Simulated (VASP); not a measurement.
Ga2SnSe4, 7 atoms in the cell. It takes space group Cmmm (No. 65, orthorhombic). Conventional cell: a = 5.064 Å, b = 11.917 Å, c = 8.017 Å, α = 90.00°, β = 90.00°, γ = 90.00°. Within 3.2 Å of Ga (site symmetry mmm) lie 4 Se at 2.46 to 3.10 Å and 2 Sn at 2.53 Å. Within 4.1 Å of Ga (site symmetry mmm) lie 4 Se at 2.97 Å and 2 Sn at 4.01 Å. Within 3.3 Å of Sn (site symmetry mmm) lie 2 Ga at 2.53 Å and 2 Se at 2.86 Å. Se (site symmetry m2m) has 2 Se at 2.54 Å and 1 Sn at 2.86 Å and 1 Ga at 3.10 Å within 3.4 Å. Within 3.2 Å of Se (site symmetry mm2) lie 3 Ga at 2.46 to 2.97 Å and 1 Se at 3.10 Å. The cell was generated, and may not be a known phase.

```yaml
Program: VASP 6.6.1
Task: single point
Functional: PBE
Potentials_or_basis: VASP PAW PBE potentials, release 64 (Ga_d, Sn_d, Se)
Cutoff: 500 eV
k_mesh: 3 × 3 × 2
Occupations: gaussian, width 0.15 eV
Spin: no spin polarisation
Dipole_correction: no
Further_INCAR_settings: ALGO = Normal; EDIFF = 1e-06; NBANDS = 41
```

Potentials or basis: VASP PAW PBE potentials, release 64 (Ga_d, Sn_d, Se).

Command:

```console
$ cat potpaw_PBE.64/Ga_d/POTCAR potpaw_PBE.64/Sn_d/POTCAR potpaw_PBE.64/Se/POTCAR > POTCAR
$ mpirun -np 1 vasp_std > vasp.out
```

Hardware: 1 thread of Intel Xeon 8481C, on a shared host.

Q: Estimate the wall time of this run.

A: It took 88 s on 1 thread of Intel Xeon 8481C, on a shared host, peak memory 0.39 GiB. Counts: scf iterations 14, k points 8.
